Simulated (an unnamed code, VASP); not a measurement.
# One calculation of Ti3Sn, two programs

File INCAR:

```
SYSTEM = Ti3Sn
PREC = Accurate ; ENCUT = 520
EDIFF = 1E-6 ; ISMEAR = -1
SIGMA = 0.05 ; LREAL = .FALSE.
LASPH = .TRUE. ; NELM = 60
ALGO = Normal ; ISIF = 2
LWAVE = .FALSE. ; LCHARG = .FALSE.
GGA = CA ; NBANDS = 33
```

File KPOINTS:

```
regular mesh
0
G
  4 4 4
  0 0 0
```

File POSCAR:

```
Ti3Sn
1.0
    4.1569290000      0.0000000000      0.0000000000
    0.0000000000      4.1569290000      0.0000000000
    0.0000000000      0.0000000000      4.1569290000
Ti Sn
3 1
Direct
    0.4946564312      0.5105892223      0.0055018503
    0.4876799478     -0.0354036021      0.5151768633
    0.0159014528      0.4832398470      0.5234386688
   -0.0068882007      0.0307875717      0.0126679515
```

Input for the unnamed code:

```yaml
crystal:
  lattice:
    - [4.156929, 0.0, 0.0]
    - [0.0, 4.156929, 0.0]
    - [0.0, 0.0, 4.156929]
  atoms:
    - { symbol: Ti, position: [0.4946564311623399, 0.5105892222564744, 0.005501850337949627] }
    - { symbol: Ti, position: [0.4876799477692008, -0.03540360208480352, 0.5151768632696954] }
    - { symbol: Ti, position: [0.01590145281736888, 0.483239847043268, 0.5234386687678378] }
    - { symbol: Sn, position: [-0.006888200715106566, 0.03078757172585215, 0.01266795149234267] }
kpoints:
  mp_grid:
    grid: [4, 4, 4]
hamiltonian:
  xc: lda
scf:
  mixing:
    algorithm: broyden
    preconditioner: kerker_dos
  occupations:
    method: fermi_dirac
    width: 0.05
output:
  forces: true
```

Alike in both runs: task single point; functional LDA; k mesh 4 × 4 × 4; occupations fermi-dirac, width 0.05 eV; no spin polarisation.

|  | VASP | unnamed code |
| --- | --- | --- |
| version | VASP 6.6.1 | unnamed code |
| potentials or method | VASP PAW LDA potentials, release 64 (Ti_sv, Sn_d) | plane waves, PAW |
| plane-wave cutoff (eV) | 520 | 420 |
| valence electrons in the cell | 50 | 50 |

```tsv
	VASP	unnamed code	unnamed code less VASP
rms of the force components (eV/Å)	0.541	0.539	-0.0025
```

LDA's correlation is that of Perdew and Zunger in VASP and of Perdew and Wang (1992) in the unnamed code. Atom by atom the forces differ by 0.003 eV/Å (rms over components).

The k mesh is coarse, so the values compare programs but aren't converged.
